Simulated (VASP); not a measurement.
# Fe (Im-3m) in VASP: notebook, part 2 of 2

VASP 6.6.1. Earlier steps stand in the parts before.

## Step 4: Single point, PBE (volume scaled by 0.68)

INCAR reads:

```
PREC     = Accurate       # precision mode
ENCUT    = 520            # plane-wave cutoff, eV
EDIFF    = 1E-6           # SCF threshold, eV
ISMEAR   = -1             # smearing method
SIGMA    = 0.1            # smearing width, eV
LREAL    = F              # projectors in reciprocal space
LASPH    = T              # aspherical terms in the spheres
NELM     = 60             # most SCF steps
ALGO     = Normal         # electronic algorithm
ISIF     = 2              # what is computed and relaxed
LWAVE    = F              # write WAVECAR
LCHARG   = F              # write CHGCAR
GGA      = PE             # functional
NBANDS   = 10             # bands
```

KPOINTS reads:

```
regular mesh
0
Gamma
  21 21 21
```

POSCAR reads:

```
Fe
1.0
   -1.2143512485      1.2143512485      1.2143512485
    1.2143512485     -1.2143512485      1.2143512485
    1.2143512485      1.2143512485     -1.2143512485
Fe
1
Direct
    0.0000000000      0.0000000000      0.0000000000
```

Potentials or basis: VASP PAW PBE potentials, release 64 (Fe).

On the command line:

```sh
cat potpaw_PBE.64/Fe/POTCAR > POTCAR
mpirun -np 1 vasp_std > vasp.out
```

OUTCAR:

```text
PREC = Accurate
   ENCUT = 520
   EDIFF = 1E-6
   ISMEAR = -1
   LREAL = F
   LASPH = T
   NELM = 60
   ISIF = 2
   GGA = PE

 ion  position               nearest neighbor table
   1  0.000  0.000  0.000-

  LATTYP: Found a body centered cubic cell.
 ALAT       =     2.4287024970

  Lattice vectors:

 A1 = (  -1.2143512485,   1.2143512485,   1.2143512485)
 A2 = (   1.2143512485,  -1.2143512485,   1.2143512485)
 A3 = (   1.2143512485,   1.2143512485,  -1.2143512485)

Analysis of symmetry for initial positions (statically):
=====================================================================
 Subroutine PRICEL returns:
 Original cell was already a primitive cell.

 Routine SETGRP: Setting up the symmetry group for a
 body centered cubic supercell.

 Subroutine GETGRP returns: Found 48 space group operations
 (whereof 48 operations were pure point group operations)
 out of a pool of 48 trial point group operations.

The static configuration has the point symmetry O_h .

Analysis of symmetry for dynamics (positions and initial velocities):
=====================================================================
 Subroutine PRICEL returns:
 Original cell was already a primitive cell.

 Routine SETGRP: Setting up the symmetry group for a
 body centered cubic supercell.

 Subroutine GETGRP returns: Found 48 space group operations
 (whereof 48 operations were pure point group operations)
 out of a pool of 48 trial point group operations.

The dynamic configuration has the point symmetry O_h .

 Subroutine INISYM returns: Found 48 space group operations
 (whereof 48 operations are pure point group operations),
 and found     1 'primitive' translations

----------------------------------------------------------------------------------------

                                     Primitive cell

  volume of cell :       7.1630

  direct lattice vectors                    reciprocal lattice vectors
    -1.214351249  1.214351249  1.214351249     0.000000000  0.411742484  0.411742484
     1.214351249 -1.214351249  1.214351249     0.411742484  0.000000000  0.411742484
     1.214351249  1.214351249 -1.214351249     0.411742484  0.411742484  0.000000000

  length of vectors
     2.103318061  2.103318061  2.103318061     0.582291806  0.582291806  0.582291806

  position of ions in fractional coordinates (direct lattice)
     0.000000000  0.000000000  0.000000000

  ion indices of the primitive-cell ions
   primitive index   ion index
                 1           1

----------------------------------------------------------------------------------------

 KPOINTS: regular mesh

Automatic generation of k-mesh.
 Grid dimensions read from file:
 generate k-points for:   21   21   21

 Generating k-lattice:

  Cartesian coordinates                     Fractional coordinates (reciprocal lattice)
     0.000000000  0.019606785  0.019606785     0.047619048  0.000000000  0.000000000
     0.019606785  0.000000000  0.019606785     0.000000000  0.047619048  0.000000000
     0.019606785  0.019606785  0.000000000     0.000000000  0.000000000  0.047619048

  Length of vectors
     0.027728181  0.027728181  0.027728181

  Shift w.r.t. Gamma in fractional coordinates (k-lattice)
     0.000000000  0.000000000  0.000000000

 Subroutine IBZKPT returns following result:
 ===========================================

 Found    286 irreducible k-points:

 Following reciprocal coordinates:
            Coordinates               Weight
  0.000000  0.000000  0.000000      1.000000
  0.047619  0.000000  0.000000     12.000000
  0.095238  0.000000  0.000000     12.000000
  0.142857  0.000000  0.000000     12.000000
  0.190476  0.000000  0.000000     12.000000
  0.238095  0.000000  0.000000     12.000000
[... 16 lines left out ...]
  0.142857  0.095238  0.000000     48.000000
  0.190476  0.095238  0.000000     48.000000
 [... further k-points ...]
   k-points           NKPTS =    286   k-points in BZ     NKDIM =    286   number of bands    NBANDS=     10
   number of dos      NEDOS =    301   number of ions     NIONS =      1
   total plane-waves  NPLWV =   4096
   dimension x,y,z NGX =    16 NGY =   16 NGZ =   16
   dimension x,y,z NGXF=    32 NGYF=   32 NGZF=   32
   ions per type =               1
   NGX,Y,Z   is equivalent  to a cutoff of  12.65, 12.65, 12.65 a.u.
   NGXF,Y,Z  is equivalent  to a cutoff of  25.29, 25.29, 25.29 a.u.
 SYSTEM =  unknown system
   PREC   = accura    normal or accurate (medium, high low for compatibility)
   ISTART =      0    job   : 0-new  1-cont  2-samecut
   ICHARG =      2    charge: 1-file 2-atom 10-const
   ISPIN  =      1    spin polarized calculation?
   LNONCOLLINEAR =      F non collinear calculations
   LSORBIT =      F    spin-orbit coupling
   LASPH  =      T    aspherical Exc in radial PAW
   ENCUT  =  520.0 eV  38.22 Ry    6.18 a.u.   3.91  3.91  3.91*2*pi/ulx,y,z
   NELM   =     60;   NELMIN=  2; NELMDL= -5     # of ELM steps
   EDIFF  = 0.1E-05   stopping-criterion for ELM
   LREAL  =      F    real-space projection
   EDIFFG = 0.1E-04   stopping-criterion for IOM
   NSW    =      0    number of steps for IOM
   IBRION =     -1    ionic relax: 0-MD 1-quasi-New 2-CG
   NFREE  =      0    steps in history (QN), initial steepest desc. (CG)
   ISIF   =      2    stress and relaxation
   ISYM   =      2    0-nonsym 1-usesym 2-fastsym
   POTIM  = 0.5000    time-step for ionic-motion
   TEBEG  =    0.0;   TEEND  =   0.0 temperature during run
   PSTRESS=    0.0 pullay stress
   NELECT =       8.0000    total number of electrons
   NUPDOWN=      -1.0000    fix difference up-down
   EMIN   =  10.00;   EMAX   =-10.00  energy-range for DOS
   EFERMI =   0.00;   METHOD = LEGACY
   ISMEAR =    -1;   SIGMA  =   0.10  broadening in eV -4-tet -1-fermi 0-gaus
   EFERMI_NEDOS =   21; number of points for ismear=-14 and -15
   IALGO  =     38    algorithm
   IMIX   =      4    mixing-type and parameters
     AMIX     =   0.40;   BMIX     =  1.00
     AMIX_MAG =   1.60;   BMIX_MAG =  1.00
  volume/ion in A,a.u.               =       7.16        48.34
  Fermi-wavevector in a.u.,A,eV,Ry     =   1.698532  3.209761 39.252976  2.885012
  Thomas-Fermi vector in A             =   2.779015
   LORBIT       =      0    0 simple, 1 ext, 2 COOP (PROOUT), +10 PAW based schemes
   GGA     = PE    functional components
[... 5 lines left out ...]
 non-spin polarized calculation
  energy-cutoff  :      520.00
  volume of cell :        7.16
 maximum number of plane-waves:       204
   NGX =  7   NGY =  7   NGZ =  7

 number of electron       7.9999991 magnetization

 Free energy of the ion-electron system (eV)
  ---------------------------------------------------
  ext. energy  EPLUGINS =         0.00000000
  ---------------------------------------------------
  free energy    TOTEN  =        -6.03434528 eV

  energy without entropy =       -5.97520221  energy(sigma->0) =       -6.00477375

 E-fermi :  11.9483     XC(G=0): -15.9660

 val. band max:       11.9477938961   @ k =   0.3810   0.1429   0.0476
 cond. band min:      11.9496447649   @ k =  -0.0952   0.0952   0.0476
 fundamental gap:      0.0018508688
 Fermi energy:        11.9483419601

 k-point     1 :       0.0000    0.0000    0.0000
  band No.  band energies     occupation
      1       0.8002      2.00000
      2       8.8676      2.00000
      3       8.8676      2.00000
      4       8.8676      2.00000
      5      11.7972      1.63840
      6      11.7972      1.63840
      7      41.4625      0.00000
      8      41.4625      0.00000
      9      41.4625      0.00000
     10      50.6431      0.00000

 k-point     2 :       0.0476    0.0000    0.0000
  band No.  band energies     occupation
      1       0.9402      2.00000
      2       8.8103      2.00000
      3       8.8607      2.00000
      4       8.9688      2.00000
      5      11.7314      1.79502
      6      11.8018      1.62483
      7      41.0587      0.00000
      8      41.4042      0.00000
      9      41.5424      0.00000
     10      50.3521      0.00000
[... 274 lines left out ...]
 k-point    24 :       0.1905    0.0952    0.0000
  band No.  band energies     occupation
      1       3.9122      2.00000
      2       7.7601      2.00000
      3       8.2195      2.00000
      4      11.1228      1.99948
      5      11.6038      1.93818
      6      12.1580      0.21888
      7      34.5406      0.00000
      8      37.2794      0.00000
      9      43.2841      0.00000
     10      45.6691      0.00000

 [... further k-points ...]
[... 5 lines left out ...]
  --------------------------------------------------------------------------------------
  -------------------------------------------------------------------------------------
  Total       10.8672996     10.8672996     10.8672996      0.0000000      0.0000000      0.0000000
  in kB     2430.7442031   2430.7442031   2430.7442031      0.0000000      0.0000000      0.0000000
  external PRESSURE =    2430.7442031 kB  Pullay stress =       0.0000000 kB

 VOLUME and BASIS-vectors are now :
 -----------------------------------------------------------------------------
  energy-cutoff  :      520.00
  volume of cell :        7.16
      direct lattice vectors                 reciprocal lattice vectors
    -1.214351249  1.214351249  1.214351249     0.000000000  0.411742484  0.411742484
     1.214351249 -1.214351249  1.214351249     0.411742484  0.000000000  0.411742484
     1.214351249  1.214351249 -1.214351249     0.411742484  0.411742484  0.000000000

 POSITION                                       TOTAL-FORCE (eV/Angst)
 -----------------------------------------------------------------------------------
      0.00000      0.00000      0.00000        -0.000000      0.000000      0.000000
 -----------------------------------------------------------------------------------
    total drift:                                0.000000     -0.000000      0.000000

  FREE ENERGIE OF THE ION-ELECTRON SYSTEM (eV)
  ---------------------------------------------------
  free  energy   TOTEN  =        -6.0343452800 eV

  energy  without entropy=       -5.9752022144  energy(sigma->0) =       -6.00477375
```

It took 13 s on 1 thread of AMD EPYC 7R43 (Zen 3), shared host; peak memory 0.1 GiB.

What came out:

* Free energy: -6.0343 eV
* Pressure: 243.1 GPa
* Band gap on the k mesh: zero (band 4 reaches 13.69 eV, above the bottom of band 5 at 10.07 eV)

Levels at points of the mesh, in eV from the Fermi level:
```
           k point  band 2  band 3  band 4  band 5  band 6  band 7
(0.00, 0.00, 0.00)   -3.08   -3.08   -3.08   -0.15   -0.15   29.51
```

Caveat: the run has no spin polarisation.

## Step 5: Single point, PBE (volume scaled by 0.68)

INCAR reads:

```
SYSTEM = Fe
PREC     = Accurate       ! precision mode
ENCUT    = 520            ! plane-wave cutoff, eV
EDIFF    = 1E-6           ! SCF threshold, eV
ISMEAR   = -1             ! smearing method
SIGMA    = 0.1            ! smearing width, eV
LREAL    = .False.        ! projectors in reciprocal space
LASPH    = .True.         ! aspherical terms in the spheres
NELM     = 80             ! most SCF steps
ALGO     = Normal         ! electronic algorithm
ISIF     = 2              ! what is computed and relaxed
LWAVE    = .False.        ! write WAVECAR
LCHARG   = .False.        ! write CHGCAR
GGA      = PE             ! functional
NBANDS   = 10             ! bands
```

KPOINTS reads:

```
Automatic mesh
0
Gamma
  21 21 21
  0 0 0
```

POSCAR is that of step 4.

On the command line:

```sh
cat potpaw_PBE.64/Fe/POTCAR > POTCAR
mpirun -np 1 vasp_std > vasp.out
```

Wall time 13 s (1 thread of AMD EPYC 7R43 (Zen 3), shared host); peak memory 0.1 GiB.

It converged, with:

```
Free energy            : -6.0343 eV
Pressure               : 243.1 GPa
Band gap on the k mesh : zero (band 4 reaches 13.69 eV, above the bottom of band 5 at 10.07 eV)
```

Levels at points of the mesh, in eV from the Fermi level:
| k point | band 2 | band 3 | band 4 | band 5 | band 6 | band 7 |
| --- | --- | --- | --- | --- | --- | --- |
| (0.00, 0.00, 0.00) | -3.08 | -3.08 | -3.08 | -0.15 | -0.15 | 29.51 |

Caveat: the run has no spin polarisation. Spin polarisation is off, so any magnetic state and its effect on volume and gap are missing.

## Step 6: Single point, PBE (volume scaled by 0.78)

INCAR reads:

```
PREC = Accurate
ENCUT = 520
EDIFF = 1E-6
ISMEAR = -1
SIGMA = 0.1
LREAL = False
LASPH = True
NELM = 100
ALGO = Normal
ISIF = 2
LWAVE = False
LCHARG = False
GGA = PE
NBANDS = 10
```

KPOINTS reads:

```
regular mesh
0
Gamma
  21 21 21
```

POSCAR reads:

```
Fe
1.0
   -1.2711775677      1.2711775677      1.2711775677
    1.2711775677     -1.2711775677      1.2711775677
    1.2711775677      1.2711775677     -1.2711775677
Fe
1
Direct
    0.0000000000      0.0000000000      0.0000000000
```

Potentials or basis: VASP PAW PBE potentials, release 64 (Fe).

On the command line:

```sh
cat potpaw_PBE.64/Fe/POTCAR > POTCAR
mpirun -np 1 vasp_std > vasp.out
```

OUTCAR:

```text
PREC = Accurate
   ENCUT = 520
   EDIFF = 1E-6
   ISMEAR = -1
   LREAL = False
   LASPH = True
   NELM = 100
   ISIF = 2
   GGA = PE

 ion  position               nearest neighbor table
   1  0.000  0.000  0.000-

  LATTYP: Found a body centered cubic cell.
 ALAT       =     2.5423551354

  Lattice vectors:

 A1 = (  -1.2711775677,   1.2711775677,   1.2711775677)
 A2 = (   1.2711775677,  -1.2711775677,   1.2711775677)
[... 480 lines left out ...]
  band No.  band energies     occupation
      1       2.3700      2.00000
      2       6.4080      2.00000
      3       6.7450      2.00000
      4       9.1974      1.99689
      5       9.5427      1.90623
      6      10.0210      0.29098
      7      30.4955      0.00000
      8      33.3542      0.00000
      9      39.0293      0.00000
     10      40.3122      0.00000

 [... further k-points ...]
[... 5 lines left out ...]
  --------------------------------------------------------------------------------------
  -------------------------------------------------------------------------------------
  Total        5.8778827      5.8778827      5.8778827      0.0000000     -0.0000000      0.0000000
  in kB     1146.1800598   1146.1800598   1146.1800598      0.0000000     -0.0000000      0.0000000
  external PRESSURE =    1146.1800598 kB  Pullay stress =       0.0000000 kB

 VOLUME and BASIS-vectors are now :
 -----------------------------------------------------------------------------
  energy-cutoff  :      520.00
  volume of cell :        8.22
      direct lattice vectors                 reciprocal lattice vectors
    -1.271177568  1.271177568  1.271177568     0.000000000  0.393336079  0.393336079
     1.271177568 -1.271177568  1.271177568     0.393336079  0.000000000  0.393336079
     1.271177568  1.271177568 -1.271177568     0.393336079  0.393336079  0.000000000

 POSITION                                       TOTAL-FORCE (eV/Angst)
 -----------------------------------------------------------------------------------
      0.00000      0.00000      0.00000         0.000000      0.000000      0.000000
 -----------------------------------------------------------------------------------
    total drift:                               -0.000000      0.000000      0.000000

  FREE ENERGIE OF THE ION-ELECTRON SYSTEM (eV)
  ---------------------------------------------------
  free  energy   TOTEN  =        -7.1667910252 eV

  energy  without entropy=       -7.0939624012  energy(sigma->0) =       -7.13037671
```

stdout:

```text
POSCAR found type information on POSCAR Fe
 POSCAR found :  1 types and       1 ions
 scaLAPACK will be used
 LDA part: xc-table for (Slater+PW92), standard interpolation
 POSCAR, INCAR and KPOINTS ok, starting setup
 FFT: planning ... GRIDC
 FFT: planning ... GRID_SOFT
 FFT: planning ... GRID
 WAVECAR not read
 entering main loop
```

Run time: 14 s. Hardware: 1 thread of AMD EPYC 7R43 (Zen 3), shared host; peak memory 0.09 GiB.

Results:

- Free energy: -7.1668 eV
- Pressure: 114.6 GPa
- Band gap on the k mesh: zero (band 4 reaches 11.27 eV, above the bottom of band 5 at 8.38 eV)

Levels at points of the mesh, in eV from the Fermi level:
```
           k point  band 2  band 3  band 4  band 5  band 6  band 7
(0.00, 0.00, 0.00)   -2.53   -2.53   -2.53   -0.10   -0.10   28.13
```

Caveat: the run has no spin polarisation.

## Step 7: Overview

| cell | gap on the mesh (eV) | pressure (GPa) |
| --- | --- | --- |
| a = 1.995 Å, angles 109.5°, 1 atom | none | 487.1 |
| a = 2.103 Å, angles 109.5°, 1 atom | none | 243.1 |
| a = 2.202 Å, angles 109.5°, 1 atom | none | 114.6 |

Alike in all rows: task single point; level PBE; potentials or basis VASP PAW PBE potentials, release 64 (Fe); no spin polarisation; k mesh 21 × 21 × 21; cutoff (eV) 520; smearing fermi-dirac 0.1 eV.

Caveats: the run has no spin polarisation.

Total energies depend on the potentials used, so only differences within one code and one set of settings carry meaning.
